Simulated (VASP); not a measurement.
Wanted: the native input for a VASP 6.6.1 run.

* Task: single point
* Functional: PBE
* Potentials or basis: VASP PAW PBE potentials, release 64 (S, Hg)
* Cutoff: 520 eV
* k mesh: 7 × 7 × 1
* Occupations: fermi-dirac, width 0.05 eV
* Spin: no spin polarisation
* Dipole correction: yes
* Further INCAR settings: ALGO = Normal; EDIFF = 1e-07; NBANDS = 46

The structure of HgS lies in POSCAR:

```
HgS
1.0
    4.1963562851      0.0000000000      0.0000000000
   -2.0981781425      3.6341511462      0.0000000000
    0.0000000000      0.0000000000     26.1658557357
S Hg
4 4
Direct
    0.3333333300      0.6666666600      0.2866330869
    0.6666666700      0.3333333400      0.4179158800
    0.3333333300      0.6666666600      0.5491986731
    0.6666666700      0.3333333400      0.6804814662
    0.6666666700      0.3333333400      0.3195185338
    0.3333333300      0.6666666600      0.4508013269
    0.6666666700      0.3333333400      0.5820841200
    0.3333333300      0.6666666600      0.7133669131
```

The input as run:

INCAR

```
SYSTEM = HgS
  PREC = Accurate
  ENCUT = 520
  EDIFF = 1E-7
  ISMEAR = -1
  SIGMA = 0.05
  LREAL = .FALSE.
  LASPH = .TRUE.
  NELM = 80
  ALGO = Normal
  ISIF = 2
  LWAVE = .FALSE.
  LCHARG = .FALSE.
  LDIPOL = .TRUE.
  IDIPOL = 3
  DIPOL = 0.5 0.5 0.500
  GGA = PE
  NBANDS = 46
```

KPOINTS

```
Automatic mesh
0
G
  7 7 1
  0 0 0
```

Potentials or basis: VASP PAW PBE potentials, release 64 (S, Hg).

Launch:

```sh
$ cat potpaw_PBE.64/S/POTCAR potpaw_PBE.64/Hg/POTCAR > POTCAR
$ mpirun -np 1 vasp_std > vasp.out
```

Results of the run:

* Largest force: 0.939 eV/Å
* Band gap on the k mesh: zero (bands 36 and 37 overlap by 0.29 eV)

Caveat: spin-orbit coupling is left out, which moves the levels of the heavy elements.

Wall time 4.8 min on 1 thread of Intel(R) Xeon(R) 6975P-C (Granite Rapids), with other jobs on the host, peak memory 0.53 GiB.
